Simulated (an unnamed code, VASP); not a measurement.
**One calculation of Al2O3, two programs**

```
CELL_PARAMETERS angstrom
2.88432 0.00000 0.00000
-1.44216 2.49790 0.00000
0.00000 0.00000 9.33675
ATOMIC_POSITIONS crystal
Al 0.00000 0.00000 0.85001
Al 0.00000 0.00000 0.14999
O 0.33333 0.66667 0.77768
O 0.66667 0.33333 0.00000
O 0.33333 0.66667 0.22232
```

Alike in both runs: task relaxation of cell and atoms; functional PBE; k mesh 11 × 11 × 3; occupations fermi-dirac, width 0.05 eV; no spin polarisation.

|  | VASP | unnamed code |
| --- | --- | --- |
| version | VASP 6.6.1 | unnamed code |
| potentials or method | VASP PAW PBE potentials, release 64 (Al, O) | unnamed-code PAW |
| plane-wave cutoff (eV) | 600 | 420 |
| valence electrons in the cell | 24 | 24 |

```csv
,VASP,unnamed code,unnamed code less VASP
"gap on the k mesh at the Fermi level, each at its own relaxed structure (eV)",4.61,4.78,+0.171
relaxed volume (Å³/atom),11.39,13.40,+2.006
relaxed cell length with the largest relative difference (Å),7.915,9.302,+1.3870
```

One of these differences is far larger than is usual between the two programs; its cause wasn't traced.

Noted on VASP's run: the volume moved by over 15 %. Noted on the unnamed code's run: odd divisions of the mesh miss points on the zone boundary, where band edges often lie, so the gap on the mesh can be too wide; the plane-wave basis is chosen anew once the cell has moved, so the energies of steps on either side of that aren't comparable.

Time and hardware:

- unnamed code: 13 s of wall time on 2 threads of an Intel Xeon at 2.7 GHz, started by `dft run input.yaml --threads 2 --pin off --max-ram 5632MiB --backend cpu --events-out ev --progress --plain --runs-dir out`.

Each run was timed once on a shared host, so it is rough. The unnamed code's time covers its whole relaxation, of 5 steps. The unnamed code was a development build. These times show the scale of the cost.
